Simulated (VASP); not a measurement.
# Y2GeS4 (I4/mmm) in VASP: a series of runs, part 2 of 2

VASP 6.6.1. The steps go on from the part before.

## (3) Single point, PBE

This run uses another cell than the first one, of 21.60 Å³/atom.

INCAR

```
PREC = Accurate
ENCUT = 500
EDIFF = 1E-6
ISMEAR = 0
SIGMA = 0.15
LREAL = False
LASPH = True
NELM = 120
ALGO = Normal
ISIF = 2
LWAVE = False
LCHARG = False
GGA = PE
NBANDS = 39
GGA_COMPAT = False
```

KPOINTS

```
regular mesh
0
Gamma
  3 3 3
```

POSCAR

```
Y2GeS4
1.0
   -3.2706980719      3.2706980719      3.5338996737
    3.2706980719     -3.2706980719      3.5338996737
    3.2706980719      3.2706980719     -3.5338996737
Y Ge S
2 1 4
Direct
    0.7500000000      0.2500000000      0.5000000000
    0.2500000000      0.7500000000      0.5000000000
    0.0000000000      0.0000000000      0.0000000000
    0.2597471842      0.2597471842      0.5194943683
    0.7402528158      0.7402528158      0.4805056317
    0.2597471842      0.7402528158      0.0000000000
    0.7402528158      0.2597471842      0.0000000000
```

Potentials or basis: VASP PAW PBE potentials, release 64 (Y_sv, Ge_d, S).

Run with:

```bash
$ cat potpaw_PBE.64/Y_sv/POTCAR potpaw_PBE.64/Ge_d/POTCAR potpaw_PBE.64/S/POTCAR > POTCAR
$ mpirun -np 1 vasp_std > vasp.out
```

OUTCAR:

```text
PREC = Accurate
   ENCUT = 500
   EDIFF = 1E-6
   ISMEAR = 0
   LREAL = False
   LASPH = True
   NELM = 120
   ISIF = 2
   GGA = PE

 ion  position               nearest neighbor table
   1  0.750  0.250  0.500-   4 2.91   5 2.91   6 2.91   7 2.91   7 2.91   6 2.91   5 2.91   4 2.91
                             2 3.53   2 3.53
   2  0.250  0.750  0.500-   4 2.91   5 2.91   7 2.91   6 2.91   6 2.91   7 2.91   5 2.91   4 2.91
                             1 3.53   1 3.53
   3  0.000  0.000  0.000-   4 2.40   5 2.40   7 2.40   6 2.40
   4  0.260  0.260  0.519-   3 2.40   2 2.91   1 2.91   2 2.91   1 2.91
   5  0.740  0.740  0.481-   3 2.40   1 2.91   2 2.91   1 2.91   2 2.91
   6  0.260  0.740  0.000-   3 2.40   2 2.91   1 2.91   2 2.91   1 2.91
   7  0.740  0.260  0.000-   3 2.40   1 2.91   2 2.91   1 2.91   2 2.91

  LATTYP: Found a body centered tetragonal cell.
 ALAT       =     6.5413961438
 C/A-ratio  =     1.0804726074

  Lattice vectors:

 A1 = (  -3.2706980719,   3.2706980719,   3.5338996737)
 A2 = (   3.2706980719,  -3.2706980719,   3.5338996737)
 A3 = (   3.2706980719,   3.2706980719,  -3.5338996737)

Analysis of symmetry for initial positions (statically):
=====================================================================
 Subroutine PRICEL returns:
 Original cell was already a primitive cell.

 Routine SETGRP: Setting up the symmetry group for a
 body centered tetragonal supercell.

 Subroutine GETGRP returns: Found 16 space group operations
 (whereof 16 operations were pure point group operations)
 out of a pool of 16 trial point group operations.

The static configuration has the point symmetry D_4h.

Analysis of symmetry for dynamics (positions and initial velocities):
=====================================================================
 Subroutine PRICEL returns:
 Original cell was already a primitive cell.

[... 120 lines left out ...]
  Fermi-wavevector in a.u.,A,eV,Ry     =   1.202985  2.273312 19.689982  1.447173
  Thomas-Fermi vector in A             =   2.338751
   LORBIT       =      0    0 simple, 1 ext, 2 COOP (PROOUT), +10 PAW based schemes
   GGA     = PE    functional components
   LHFCALC =     F    Hartree Fock is set to
   AEXX    =    0.0000 exact exchange contribution
   IVDW    =     0    specifies the selected vdW correction
   LEPSILON=     F    determine dielectric tensor
   LRPA    =     F    only Hartree local field effects (RPA)
 non-spin polarized calculation
 Gauss-broadening in eV      SIGMA  =   0.15
  energy-cutoff  :      500.00
  volume of cell :      151.22
 maximum number of plane-waves:      3841
 NGX is ok and might be reduce to    42

 number of electron      60.0000015 magnetization

 Free energy of the ion-electron system (eV)
  ---------------------------------------------------
  ext. energy  EPLUGINS =         0.00000000
  ---------------------------------------------------
  free energy    TOTEN  =       -42.27450273 eV

  energy without entropy =      -42.22449894  energy(sigma->0) =      -42.24950084

 E-fermi :   5.2480     XC(G=0): -10.0067

 val. band max:        5.2305513408   @ k =  -0.3333   0.3333   0.3333
 cond. band min:       5.8512127214   @ k =   0.3333   0.3333   0.0000
 fundamental gap:      0.6206613806
 Fermi energy:         5.2480139746

 k-point     1 :       0.0000    0.0000    0.0000
  band No.  band energies     occupation
      1     -38.1504      2.00000
      2     -38.1221      2.00000
      3     -19.7154      2.00000
      4     -19.6794      2.00000
      5     -19.6794      2.00000
      6     -19.6642      2.00000
[... 241 lines left out ...]
     38       9.1649      0.00000
     39       9.1649      0.00000

------------------------ aborting loop because EDIFF is reached ----------------------------------------

  FORCE on cell =-STRESS in cart. coord.  units (eV):
  Direction    XX          YY          ZZ          XY          YZ          ZX
  --------------------------------------------------------------------------------------
  -------------------------------------------------------------------------------------
  Total       -0.1524592     -0.1524592      0.0787267      0.0000000     -0.0000000      0.0000000
  in kB       -1.6153594     -1.6153594      0.8341374      0.0000000     -0.0000000      0.0000000
  external PRESSURE =      -0.7988604 kB  Pullay stress =       0.0000000 kB

 VOLUME and BASIS-vectors are now :
 -----------------------------------------------------------------------------
  energy-cutoff  :      500.00
  volume of cell :      151.22
      direct lattice vectors                 reciprocal lattice vectors
    -3.270698072  3.270698072  3.533899674     0.000000000  0.152872564  0.141486756
     3.270698072 -3.270698072  3.533899674     0.152872564  0.000000000  0.141486756
     3.270698072  3.270698072 -3.533899674     0.152872564  0.152872564  0.000000000

 POSITION                                       TOTAL-FORCE (eV/Angst)
 -----------------------------------------------------------------------------------
      0.00000      3.27070      1.76695         0.000000     -0.000000     -0.000000
      3.27070      0.00000      1.76695         0.000000     -0.000000     -0.000000
      0.00000      0.00000      0.00000         0.000000     -0.000000     -0.000000
      1.69911      1.69911      0.00000        -0.003339     -0.003339     -0.000000
      1.57159      1.57159      3.53390         0.003339      0.003339      0.000000
      1.57159     -1.57159      3.53390         0.003339     -0.003339     -0.000000
     -1.57159      1.57159      3.53390        -0.003339      0.003339     -0.000000
 -----------------------------------------------------------------------------------
    total drift:                               -0.000000     -0.000000      0.000000

  FREE ENERGIE OF THE ION-ELECTRON SYSTEM (eV)
  ---------------------------------------------------
  free  energy   TOTEN  =       -42.2745027302 eV

  energy  without entropy=      -42.2244989442  energy(sigma->0) =      -42.24950084
```

Wall time 70 s (1 thread of Intel Xeon 8481C, shared host); peak memory 0.28 GiB.

Results:

- Free energy: -42.2745 eV
- Pressure: -0.1 GPa
- Largest force: 0.005 eV/Å
- Band gap on the k mesh: zero (bands 30 and 31 overlap by 1.13 eV)

Forces on the atoms (eV/Å):
```
Y    0.000  0.000  0.000
Y    0.000  0.000  0.000
Ge   0.000  0.000  0.000
S   -0.003 -0.003  0.000
S    0.003  0.003  0.000
S    0.003 -0.003  0.000
S   -0.003  0.003  0.000
```

Stress tensor (GPa, compression positive):
```
-0.16  0.00  0.00
 0.00 -0.16  0.00
 0.00  0.00  0.08
```

Levels at points of the mesh, in eV from the Fermi level:
```csv
k point,band 27,band 28,band 29,band 30,band 31,band 32,band 33,band 34
"(0.00, 0.00, 0.00)",-1.71,-1.30,-1.00,-0.79,-0.53,-0.10,1.31,2.07
```

Caveat: the k points lie up to 0.44 Å⁻¹ apart, too coarse for converged energies and pressures of a metal.

The gap in the log of VASP goes by the Fermi energy; the results here count the filled bands.